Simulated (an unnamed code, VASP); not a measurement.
## One calculation of SnO2, two programs

```xyz
6
Lattice="4.7213 0.1475 0.0000 0.1476 4.7242 0.0000 0.0000 0.0000 3.1900" Properties=species:S:1:pos:R:3 pbc="T T T"
Sn    2.4345    2.4359    1.5950
Sn    0.0000    0.0000    0.0000
O     1.4879    1.4934    0.0000
O     3.8319    1.0327    1.5950
O     1.0370    3.8391    1.5950
O     3.3810    3.3784    0.0000
```

Change from the starting cell: strain +0.0625 x Voigt [0, 0, 0, 0, 0, 1], atoms carried along.

Alike in both runs: task single point; functional LDA; k mesh 6 × 6 × 8; occupations gaussian, width 0.05 eV; no spin polarisation.

|  | VASP | unnamed code |
| --- | --- | --- |
| version | VASP 6.6.1 | unnamed code |
| potentials or method | VASP PAW LDA potentials, release 64 (Sn_d, O) | scalar-relativistic, plane waves, PAW |
| plane-wave cutoff (eV) | 520 | 420 |
| valence electrons in the cell | 52 | 52 |

The unnamed code gave:

| Quantity | Value |
| --- | --- |
| gap on the k mesh at the Fermi level (eV) | 1.16 |
| least direct gap on the mesh (eV) | 1.16 |
| pressure (GPa) | 1.1 |
| traceless stress, the component that is largest in VASP (GPa) | -13.07 |
| rms of the force components (eV/Å) | 0.113 |

Task: What did VASP give for the same quantities?

Result: gap on the k mesh at the Fermi level (eV): 1.19; least direct gap on the mesh (eV): 1.19; pressure (GPa): 2.1; traceless stress, the component that is largest in VASP (GPa): -13.18; rms of the force components (eV/Å): 0.113.

LDA's correlation is that of Perdew and Zunger in VASP and of Perdew and Wang (1992) in the unnamed code. Atom by atom the forces differ by 0.011 eV/Å (rms over components).

Run times:

- unnamed code: 23 s of wall time on 1 thread of an Intel Xeon at 2.5 GHz (Skylake/Cascade Lake), started by `dft run input.yaml --threads 1 --pin off --max-ram 2560MiB --backend cpu --events-out ev --progress --plain --runs-dir out`.

Each run was timed once on a shared host, so it is rough. A run may also have computed things that aren't shown. The unnamed code was a development build.
